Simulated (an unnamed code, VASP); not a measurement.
Given: the input of a run of VASP 6.6.1 on Cu3O2.

Contents of INCAR:

```
PREC = Accurate
ENCUT = 520
EDIFF = 1E-7
ISMEAR = -1
SIGMA = 0.05
LREAL = F
LASPH = T
NELM = 100
ALGO = Normal
ISIF = 2
LWAVE = F
LCHARG = F
GGA = PS
NBANDS = 30
```

File KPOINTS:

```
Automatic mesh
0
Gamma
  9 9 9
```

Contents of POSCAR:

```
Cu3O2
1.0
   -2.0229820000      2.0229820000      3.6736170000
    2.0229820000     -2.0229820000      3.6736170000
    2.0229820000      2.0229820000     -3.6736170000
Cu O
3 2
Direct
    0.0086460000      0.0141220000      0.0238240000
    0.7304760000      0.2477990000      0.4882090000
    0.2634050000      0.7571750000      0.5091040000
    0.5049290000     -0.0037260000      0.5010080000
    0.0084640000      0.5030830000      0.5001970000
```

Potentials or basis: VASP PAW PBE potentials, release 64 (Cu, O).

Launch:

```sh
$ cat potpaw_PBE.64/Cu/POTCAR potpaw_PBE.64/O/POTCAR > POTCAR
$ mpirun -np 1 vasp_std > vasp.out
```

Problem. Translate it to the unnamed code. Potentials there: all-electron LAPW, scalar-relativistic.

Solution. As run (the cutoff follows the program's own potentials):

input.yaml

```yaml
crystal:
  lattice:
    - [-2.022982, 2.022982, 3.673617]
    - [2.022982, -2.022982, 3.673617]
    - [2.022982, 2.022982, -3.673617]
  atoms:
    - { symbol: Cu, position: [0.008646, 0.014122, 0.023824] }
    - { symbol: Cu, position: [0.730476, 0.247799, 0.488209] }
    - { symbol: Cu, position: [0.263405, 0.757175, 0.509104] }
    - { symbol: O, position: [0.504929, -0.003726, 0.501008] }
    - { symbol: O, position: [0.008464, 0.503083, 0.500197] }
kpoints:
  mp_grid: { grid: [9, 9, 9] }
scf:
  occupations: { method: fermi_dirac, width: 0.05 }
hamiltonian:
  xc: pbesol
  pseudopotentials: { kind: all_electron, lapw: { basis_error: 0.001 } }
output:
  forces: true
  stress: true
  eigenvalues: true
  populations: true
```

Potentials or basis: all-electron LAPW, scalar-relativistic.

Run with:

```console
$ dft run input.yaml --threads 4 --pin off --max-ram 12288MiB --backend cpu --events-out ev --progress --plain --runs-dir out
```

Both were run:

|  | VASP | unnamed code | unnamed code less VASP |
| --- | --- | --- | --- |
| gap on the k mesh at the Fermi level (eV) | none | none | - |
| pressure (GPa) | -4.6 | -5.4 | -0.76 |
| traceless stress, the component that is largest in VASP (GPa) | -1.36 | -2.08 | -0.720 |
| rms of the force components (eV/Å) | 0.452 | 0.437 | -0.0147 |

VASP's potentials were made for PBE, not for PBEsol. Atom by atom the forces differ by 0.015 eV/Å (rms over components). A gap of «none» marks a metal or a gap that the smearing closes. The unnamed code ran all-electron here, and VASP with PAW potentials.

Run times:

- unnamed code: 284 s of wall time on 4 threads of an Arm Neoverse V2, started by `dft run input.yaml --threads 4 --pin off --max-ram 12288MiB --backend cpu --events-out ev --progress --plain --runs-dir out`.

Each time is that of a single run on a shared host, so it is rough. A time includes anything else that the run computed. The unnamed code was a development build. These times show the scale of the cost.
